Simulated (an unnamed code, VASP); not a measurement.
# SnO2: VASP beside the unnamed code

POSCAR

```
SnO2
1.0
    4.7432585181      0.0000000000      0.0000000000
    0.0000000000      4.7432585181      0.0000000000
    0.0000000000      0.0000000000      3.1977930519
Sn O
2 4
Direct
    0.0000000000      0.0000000000      0.0000000000
    0.5000000000      0.5000000000      0.5000000000
    0.3057477547      0.3057477547      0.0000000000
    0.6942522453      0.6942522453      0.0000000000
    0.1942522453      0.8057477547      0.5000000000
    0.8057477547      0.1942522453      0.5000000000
```

Contents of INCAR.step1:

```
SYSTEM = SnO2
ALGO = Normal ; EDIFF = 1E-5
ENCUT = 660 ; GGA = PE
GGA_COMPAT = .FALSE. ; ISMEAR = 0
LASPH = .TRUE. ; LCHARG = .FALSE.
LREAL = .FALSE. ; LWAVE = .TRUE.
NBANDS = 35 ; NELM = 120
PREC = Accurate ; SIGMA = 0.02
```

INCAR.step2

```
SYSTEM = SnO2
ALGO = Normal ; BPARAM = 11.95
CPARAM = 0.0093 ; EDIFF = 1E-6
ENCUT = 660 ; GGA_COMPAT = .FALSE.
ISIF = 2 ; ISMEAR = 0
ISTART = 1 ; IVDW_NL = 2
LASPH = .TRUE. ; LCHARG = .TRUE.
LELF = .TRUE. ; LMIXTAU = .TRUE.
LREAL = .FALSE. ; LUSE_VDW = .TRUE.
LVHAR = .TRUE. ; LWAVE = .FALSE.
METAGGA = R2SCAN ; NBANDS = 35
NELM = 120 ; PREC = Accurate
SIGMA = 0.02
```

The input KPOINTS:

```
k-points
0
G
  6 6 8
  0 0 0
```

Input for the unnamed code:

```yaml
crystal:
  lattice:
    - [4.7432585181, 0.0, 0.0]
    - [0.0, 4.7432585181, 0.0]
    - [0.0, 0.0, 3.1977930519]
  atoms:
    - { symbol: Sn, position: [0.0, 0.0, 0.0] }
    - { symbol: Sn, position: [0.5, 0.5, 0.5] }
    - { symbol: O, position: [0.3057477547, 0.3057477547, 0.0] }
    - { symbol: O, position: [0.6942522453, 0.6942522453, 0.0] }
    - { symbol: O, position: [0.1942522453, 0.8057477547, 0.5] }
    - { symbol: O, position: [0.8057477547, 0.1942522453, 0.5] }
basis:
  ecutwfc: 500
kpoints:
  mp_grid: { grid: [6, 6, 8] }
  band_path:
    path:
      - [[0.0, 0.0, 0.0], [0.0, 0.5, 0.0], [0.5, 0.5, 0.0], [0.0, 0.0, 0.0], [0.0, 0.0, 0.5], [0.0, 0.5, 0.5], [0.5, 0.5, 0.5], [0.0, 0.0, 0.5]]
      - [[0.0, 0.5, 0.0], [0.0, 0.5, 0.5]]
      - [[0.5, 0.5, 0.0], [0.5, 0.5, 0.5]]
    npoints: 10
hamiltonian:
  xc: r2scan
  dispersion: rvv10
  pseudopotentials: { kind: paw, paw: { folder: soft_1 } }
scf:
  occupations: { method: gaussian, width: 0.02 }
  n_extra_bands: 9
output:
  forces: true
  stress: true
  eigenvalues: true
```

Alike in both runs: task single point; functional r2SCAN; dispersion rVV10; k mesh 6 × 6 × 8; occupations gaussian, width 0.02 eV; no spin polarisation.

|  | VASP | unnamed code |
| --- | --- | --- |
| version | VASP 6.6.1 | unnamed code |
| potentials or method | VASP PAW PBE potentials, release 64 (Sn_d, O) | scalar-relativistic, plane waves, PAW |
| plane-wave cutoff (eV) | 660 | 500 |
| valence electrons in the cell | 52 | 52 |

|  | VASP | unnamed code | unnamed code less VASP |
| --- | --- | --- | --- |
| gap on the k mesh at the Fermi level (eV) | 1.86 | 1.84 | -0.014 |
| least direct gap on the mesh (eV) | 1.86 | 1.84 | -0.014 |
| pressure (GPa) | 1.2 | 0.0 | -1.23 |
| traceless stress, the component that is largest in VASP (GPa) | 0.38 | 0.00 | -0.378 |
| rms of the force components (eV/Å) | 0.013 | 0.000 | -0.0134 |

VASP's potentials were made for PBE, not for r2SCAN. Atom by atom the forces differ by 0.013 eV/Å (rms over components).

Run times:

|  | VASP | unnamed code |
| --- | --- | --- |
| wall time | not given | 7.2 s |
| run on | 1 core | 4 threads |
| processor | virtual AMD Turin | Intel Xeon Platinum 8488C (Sapphire Rapids) |
| launch command | `mpirun -np 1 vasp_std > vasp.out` | `dft run input.yaml --threads 4 --pin off --max-ram 12288MiB --backend cpu --events-out ev --progress --plain --runs-dir out` |

Each run was timed once on a host shared with other jobs, which can slow it. A time includes anything else that the run computed. The unnamed code was a development build.
